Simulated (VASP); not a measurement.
Write the native input for VASP 6.6.1 that does the following.

```yaml
Task: single point
Functional: PBE
Dispersion: D3(BJ)
Potentials_or_basis: VASP PAW PBE potentials, release 64 (S, F)
Cutoff: 520 eV
k_mesh: 1 × 1 × 1
Occupations: gaussian, width 0.005 eV
Spin: no spin polarisation
Dipole_correction: no
Further_INCAR_settings: ALGO = Normal; EDIFF = 1e-06; NBANDS = 33; ISYM = 0
```

The structure of SF6 lies in POSCAR:

```
SF6
1.0
   14.1318221961      0.0000000000      0.0000000000
    0.0000000000     14.5000000000      0.0000000000
    0.0000000000      0.0000000000     15.0000000000
S F
1 6
Direct
    0.4998297077      0.4997250558      0.5001436211
    0.6126912651      0.4999957287      0.4998954772
    0.3869682786      0.4994541026      0.5003912992
    0.4995512394      0.6097199813      0.4997341821
    0.5001085717      0.3897299396      0.5005541415
    0.5000910955      0.5001491030      0.6064719793
    0.4995676904      0.4993003631      0.3938154004
```

These files were run (other wordings do the same):

INCAR

```
PREC = Accurate
ENCUT = 520
EDIFF = 1E-6
ISMEAR = 0
SIGMA = 0.005
LREAL = F
LASPH = T
NELM = 60
ALGO = Normal
ISIF = 2
LWAVE = F
LCHARG = F
GGA = PE
IVDW = 12
ISYM = 0
NBANDS = 33
```

KPOINTS

```
regular mesh
0
Gamma
  1 1 1
```

Potentials or basis: VASP PAW PBE potentials, release 64 (S, F).

The run is started by

```console
$ cat potpaw_PBE.64/S/POTCAR potpaw_PBE.64/F/POTCAR > POTCAR
$ mpirun -np 1 vasp_gam > vasp.out
```

It gave:

The largest force is 0.121 eV/Å and the gap between the frontier levels is 6.54 eV. The dispersion energy per atom is -0.018 eV.

Run time: 2.4 min on 1 thread of AMD EPYC 9R45 96-Core Processor (Zen 5), on a shared host, peak memory 1.7 GiB.
